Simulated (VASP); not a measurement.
# SiC (P1) in VASP: single point with HF

Aim: the single point of SiC with HF.

Everything below comes from runs of VASP 6.6.1. Logs are shortened: lines on timing, memory, paths and dates and some standing lists are left out, and cuts for length are marked.

## Step 1: The cell of the first run

The typed cell holds 2 atoms: a = 2.975 Å, b = 2.975 Å, c = 2.975 Å, α = 60.00°, β = 60.00°, γ = 60.00°.

## Step 2: Single point, HF

Input file POSCAR:

```
SiC
1.0
    0.0000000000      2.1037000000      2.1037000000
    2.1037000000      0.0000000000      2.1037000000
    2.1037000000      2.1037000000      0.0000000000
Si C
1 1
Direct
    0.0000000000      0.0000000000      0.0000000000
    0.2720000000      0.2500000000      0.2360000000
```

Input file INCAR.step1:

```
SYSTEM = SiC
PREC = Accurate
ENCUT = 520
EDIFF = 1E-5
ISMEAR = 0
SIGMA = 0.01
LREAL = .FALSE.
LASPH = .TRUE.
NELM = 120
ALGO = Normal
ISIF = 2
LWAVE = .TRUE.
LCHARG = .FALSE.
GGA = PE
NBANDS = 11
GGA_COMPAT = .FALSE.
```

Input file INCAR.step2:

```
SYSTEM = SiC
PREC = Accurate
ENCUT = 520
EDIFF = 1E-6
ISMEAR = 0
SIGMA = 0.01
LREAL = .FALSE.
LASPH = .TRUE.
NELM = 120
ALGO = Normal
ISIF = 2
LWAVE = .FALSE.
LCHARG = .FALSE.
GGA = PE
LHFCALC = .TRUE.
AEXX = 1.0
ALDAC = 0.0
AGGAC = 0.0
PRECFOCK = Normal
ISTART = 1
NBANDS = 11
GGA_COMPAT = .FALSE.
```

Input file KPOINTS:

```
regular mesh
0
G
  3 3 3
  0 0 0
```

Potentials or basis: VASP PAW PBE potentials, release 64 (Si, C).

The run is started by

```sh
$ cat potpaw_PBE.64/Si/POTCAR potpaw_PBE.64/C/POTCAR > POTCAR
$ cp INCAR.step1 INCAR
$ mpirun -np 1 vasp_std > vasp.out
$ cp INCAR.step2 INCAR
$ mpirun -np 1 vasp_std > vasp.out
```

OUTCAR:

```text
SYSTEM = SiC
   PREC = Accurate
   ENCUT = 520
   EDIFF = 1E-6
   ISMEAR = 0
   LREAL = .FALSE.
   LASPH = .TRUE.
   NELM = 120
   ISIF = 2
   GGA = PE
   LHFCALC = .TRUE.
   AEXX = 1.0
   PRECFOCK = Normal
   ISTART = 1

 ion  position               nearest neighbor table
   1  0.000  0.000  0.000-   2 1.77   2 1.82   2 1.84   2 1.86
   2  0.272  0.250  0.236-   1 1.77   1 1.82   1 1.84   1 1.86

  LATTYP: Found a face centered cubic cell.
 ALAT       =     4.2074000000

  Lattice vectors:

 A1 = (   0.0000000000,   2.1037000000,   2.1037000000)
 A2 = (   2.1037000000,   0.0000000000,   2.1037000000)
 A3 = (   2.1037000000,   2.1037000000,   0.0000000000)

Analysis of symmetry for initial positions (statically):
=====================================================================
 Subroutine PRICEL returns:
 Original cell was already a primitive cell.

 Routine SETGRP: Setting up the symmetry group for a
 face centered cubic supercell.

 Subroutine GETGRP returns: Found  1 space group operations
 (whereof  1 operations were pure point group operations)
 out of a pool of 48 trial point group operations.

The static configuration has the point symmetry C_1 .

Analysis of symmetry for dynamics (positions and initial velocities):
=====================================================================
 Subroutine PRICEL returns:
 Original cell was already a primitive cell.

 Routine SETGRP: Setting up the symmetry group for a
 face centered cubic supercell.

 Subroutine GETGRP returns: Found  1 space group operations
 (whereof  1 operations were pure point group operations)
 out of a pool of 48 trial point group operations.

The dynamic configuration has the point symmetry C_1 .

 Subroutine INISYM returns: Found  1 space group operations
 (whereof  1 operations are pure point group operations),
 and found     1 'primitive' translations

----------------------------------------------------------------------------------------

                                     Primitive cell

  volume of cell :      18.6201

  direct lattice vectors                    reciprocal lattice vectors
     0.000000000  2.103700000  2.103700000    -0.237676475  0.237676475  0.237676475
     2.103700000  0.000000000  2.103700000     0.237676475 -0.237676475  0.237676475
     2.103700000  2.103700000  0.000000000     0.237676475  0.237676475 -0.237676475

  length of vectors
     2.975081071  2.975081071  2.975081071     0.411667730  0.411667730  0.411667730

  position of ions in fractional coordinates (direct lattice)
     0.000000000  0.000000000  0.000000000
     0.272000000  0.250000000  0.236000000

  ion indices of the primitive-cell ions
   primitive index   ion index
                 1           1
                 2           2

----------------------------------------------------------------------------------------

 KPOINTS: regular mesh

Automatic generation of k-mesh.
 Grid dimensions read from file:
 generate k-points for:    3    3    3

 Generating k-lattice:

  Cartesian coordinates                     Fractional coordinates (reciprocal lattice)
    -0.079225492  0.079225492  0.079225492     0.333333333  0.000000000  0.000000000
     0.079225492 -0.079225492  0.079225492     0.000000000  0.333333333  0.000000000
     0.079225492  0.079225492 -0.079225492     0.000000000  0.000000000  0.333333333

  Length of vectors
     0.137222577  0.137222577  0.137222577

  Shift w.r.t. Gamma in fractional coordinates (k-lattice)
     0.000000000  0.000000000  0.000000000

 Subroutine IBZKPT returns following result:
 ===========================================

 Found     14 irreducible k-points:

 Following reciprocal coordinates:
            Coordinates               Weight
  0.000000  0.000000  0.000000      1.000000
  0.333333  0.000000  0.000000      2.000000
  0.000000  0.333333  0.000000      2.000000
  0.000000  0.000000  0.333333      2.000000
  0.333333  0.333333  0.333333      2.000000
  0.333333  0.333333  0.000000      2.000000
  0.000000  0.333333  0.333333      2.000000
  0.333333  0.000000  0.333333      2.000000
 -0.333333  0.333333  0.000000      2.000000
  0.000000 -0.333333  0.333333      2.000000
  0.333333  0.000000 -0.333333      2.000000
  0.333333  0.333333 -0.333333      2.000000
 -0.333333  0.333333 -0.333333      2.000000
  0.333333 -0.333333 -0.333333      2.000000
   k-points           NKPTS =     14   k-points in BZ     NKDIM =     27   number of bands    NBANDS=     11
   number of dos      NEDOS =    301   number of ions     NIONS =      2
   total plane-waves  NPLWV =  13824
   dimension x,y,z NGX =    24 NGY =   24 NGZ =   24
   dimension x,y,z NGXF=    48 NGYF=   48 NGZF=   48
   ions per type =               1   1
   NGX,Y,Z   is equivalent  to a cutoff of  13.41, 13.41, 13.41 a.u.
   NGXF,Y,Z  is equivalent  to a cutoff of  26.82, 26.82, 26.82 a.u.
 SYSTEM =  SiC
   PREC   = accura    normal or accurate (medium, high low for compatibility)
   ISTART =      1    job   : 0-new  1-cont  2-samecut
   ICHARG =      0    charge: 1-file 2-atom 10-const
   ISPIN  =      1    spin polarized calculation?
   LNONCOLLINEAR =      F non collinear calculations
   LSORBIT =      F    spin-orbit coupling
   LASPH  =      T    aspherical Exc in radial PAW
   ENCUT  =  520.0 eV  38.22 Ry    6.18 a.u.   5.53  5.53  5.53*2*pi/ulx,y,z
   NELM   =    120;   NELMIN=  2; NELMDL=  0     # of ELM steps
   EDIFF  = 0.1E-05   stopping-criterion for ELM
   LREAL  =      F    real-space projection
   EDIFFG = 0.1E-04   stopping-criterion for IOM
   NSW    =      0    number of steps for IOM
   IBRION =     -1    ionic relax: 0-MD 1-quasi-New 2-CG
   NFREE  =      0    steps in history (QN), initial steepest desc. (CG)
   ISIF   =      2    stress and relaxation
   ISYM   =      3    0-nonsym 1-usesym 2-fastsym
   POTIM  = 0.5000    time-step for ionic-motion
   TEBEG  =    0.0;   TEEND  =   0.0 temperature during run
   PSTRESS=    0.0 pullay stress
   NELECT =       8.0000    total number of electrons
   NUPDOWN=      -1.0000    fix difference up-down
   EMIN   =  10.00;   EMAX   =-10.00  energy-range for DOS
   EFERMI =   0.00;   METHOD = LEGACY
   ISMEAR =     0;   SIGMA  =   0.01  broadening in eV -4-tet -1-fermi 0-gaus
   EFERMI_NEDOS =   21; number of points for ismear=-14 and -15
   IALGO  =     38    algorithm
   IMIX   =      1    mixing-type and parameters
     AMIX     =   0.40;   BMIX     =  1.00
     AMIX_MAG =   1.60;   BMIX_MAG =  1.00
  volume/ion in A,a.u.               =       9.31        62.83
  Fermi-wavevector in a.u.,A,eV,Ry     =   1.235315  2.334407 20.762531  1.526003
  Thomas-Fermi vector in A             =   2.369969
   LORBIT       =      0    0 simple, 1 ext, 2 COOP (PROOUT), +10 PAW based schemes
   GGA     = PE    functional components
   LHFCALC =     T    Hartree Fock is set to
   PRECFOCK=normal    Normal, Fast or Accurate (Low or Medium for compatibility)
   ENCUT4O =  -1.0   cutoff for four orbital integrals eV
   NKREDX  =     1    reduce k-point grid by
   NKREDY  =     1    reduce k-point grid by
   NKREDZ  =     1    reduce k-point grid by
   AEXX    =    1.0000 exact exchange contribution
   HFSCREEN=    0.0000 screening length (either q_TF or 0.3 A-1)
   HFSCREENC=   0.0000 screening length for correlation (either q_TF or 0.3 A-1)
   ENCUTFOCK=  -1.0 apply spherical cutoff to Coloumb kernel
   IVDW    =     0    specifies the selected vdW correction
   LEPSILON=     F    determine dielectric tensor
   LRPA    =     F    only Hartree local field effects (RPA)
 non-spin polarized calculation
 Gauss-broadening in eV      SIGMA  =   0.01
  energy-cutoff  :      520.00
  volume of cell :       18.62
 maximum number of plane-waves:       531
 NGX is ok and might be reduce to    24
  NGX = 18; NGY = 18; NGZ = 18

 number of electron       8.0000000 magnetization

 Free energy of the ion-electron system (eV)
  ---------------------------------------------------
  ext. energy  EPLUGINS =         0.00000000
  ---------------------------------------------------
  free energy    TOTEN  =       -25.41515499 eV

  energy without entropy =      -25.41515499  energy(sigma->0) =      -25.41515499

 E-fermi :   6.5037     XC(G=0):   0.0000

 val. band max:        6.4220290525   @ k =   0.0000   0.0000   0.0000
 cond. band min:      17.3165506999   @ k =   0.3333   0.0000   0.3333
 fundamental gap:     10.8945216473
 Fermi energy:         6.5037338820

 k-point     1 :       0.0000    0.0000    0.0000
  band No.  band energies     occupation
      1     -16.0200      2.00000
      2       5.6336      2.00000
      3       6.1977      2.00000
      4       6.4220      2.00000
      5      23.4982      0.00000
      6      23.5451      0.00000
      7      23.6051      0.00000
      8      23.8085      0.00000
      9      31.8241      0.00000
     10      31.8282      0.00000
     11      34.8127      0.00000

 k-point     2 :       0.3333    0.0000    0.0000
  band No.  band energies     occupation
      1     -13.0310      2.00000
      2      -2.5243      2.00000
      3       5.0037      2.00000
      4       5.2255      2.00000
      5      22.0930      0.00000
      6      23.7880      0.00000
      7      23.9812      0.00000
      8      27.1572      0.00000
      9      31.6100      0.00000
     10      31.6945      0.00000
     11      33.3060      0.00000

 k-point     3 :       0.0000    0.3333    0.0000
  band No.  band energies     occupation
      1     -13.0585      2.00000
      2      -2.3238      2.00000
      3       4.6505      2.00000
      4       5.2754      2.00000
      5      22.1436      0.00000
      6      23.5064      0.00000
      7      24.0579      0.00000
      8      27.1704      0.00000
      9      31.7418      0.00000
     10      31.9715      0.00000
     11      33.3627      0.00000
[... 127 lines left out ...]
 k-point    13 :      -0.3333    0.3333   -0.3333
  band No.  band energies     occupation
      1      -9.4827      2.00000
      2      -3.3010      2.00000
      3      -1.5430      2.00000
      4       3.0610      2.00000
      5      18.7306      0.00000
      6      25.9713      0.00000
      7      28.1518      0.00000
      8      29.6938      0.00000
      9      31.2979      0.00000
     10      32.2433      0.00000
     11      41.0498      0.00000

 k-point    14 :       0.3333   -0.3333   -0.3333
  band No.  band energies     occupation
      1      -9.4347      2.00000
      2      -3.4609      2.00000
      3      -1.5670      2.00000
      4       3.2581      2.00000
      5      18.8161      0.00000
      6      25.7453      0.00000
      7      28.0729      0.00000
      8      29.9260      0.00000
      9      31.3052      0.00000
     10      32.1285      0.00000
     11      40.9526      0.00000

------------------------ aborting loop because EDIFF is reached ----------------------------------------

  FORCE on cell =-STRESS in cart. coord.  units (eV):
  Direction    XX          YY          ZZ          XY          YZ          ZX
  --------------------------------------------------------------------------------------
  -------------------------------------------------------------------------------------
  Total        3.8301752      3.8515512      3.7840804     -0.5782256      0.3914927     -0.2687621
  in kB      329.5700998    331.4094120    325.6038383    -49.7538296     33.6862648    -23.1258269
  external PRESSURE =     328.8611167 kB  Pullay stress =       0.0000000 kB

 VOLUME and BASIS-vectors are now :
 -----------------------------------------------------------------------------
  energy-cutoff  :      520.00
  volume of cell :       18.62
      direct lattice vectors                 reciprocal lattice vectors
     0.000000000  2.103700000  2.103700000    -0.237676475  0.237676475  0.237676475
     2.103700000  0.000000000  2.103700000     0.237676475 -0.237676475  0.237676475
     2.103700000  2.103700000  0.000000000     0.237676475  0.237676475 -0.237676475

 POSITION                                       TOTAL-FORCE (eV/Angst)
 -----------------------------------------------------------------------------------
      0.00000      0.00000      0.00000        -0.905034      0.606731      1.345674
      1.02240      1.06868      1.09813         0.905034     -0.606731     -1.345674
 -----------------------------------------------------------------------------------
    total drift:                                0.000137     -0.000065     -0.000196

  FREE ENERGIE OF THE ION-ELECTRON SYSTEM (eV)
  ---------------------------------------------------
  free  energy   TOTEN  =       -25.4151549929 eV

  energy  without entropy=      -25.4151549929  energy(sigma->0) =      -25.41515499
```

Wall time 2 min (1 thread of Intel Xeon 8259CL, shared host); peak memory 0.13 GiB.

Results:

```
Free energy            : -25.4152 eV
Pressure               : 32.9 GPa
Largest force          : 1.731 eV/Å
Band gap on the k mesh : 10.89 eV, indirect (least direct gap 14.67 eV)
```

Forces on the atoms (eV/Å):
```
Si  -0.905  0.607  1.346
C    0.905 -0.607 -1.346
```

Caveat: the k points lie up to 0.86 Å⁻¹ apart; the PAW data sets were made with another functional, which shifts forces and pressure a little. A k mesh can miss the band edges.
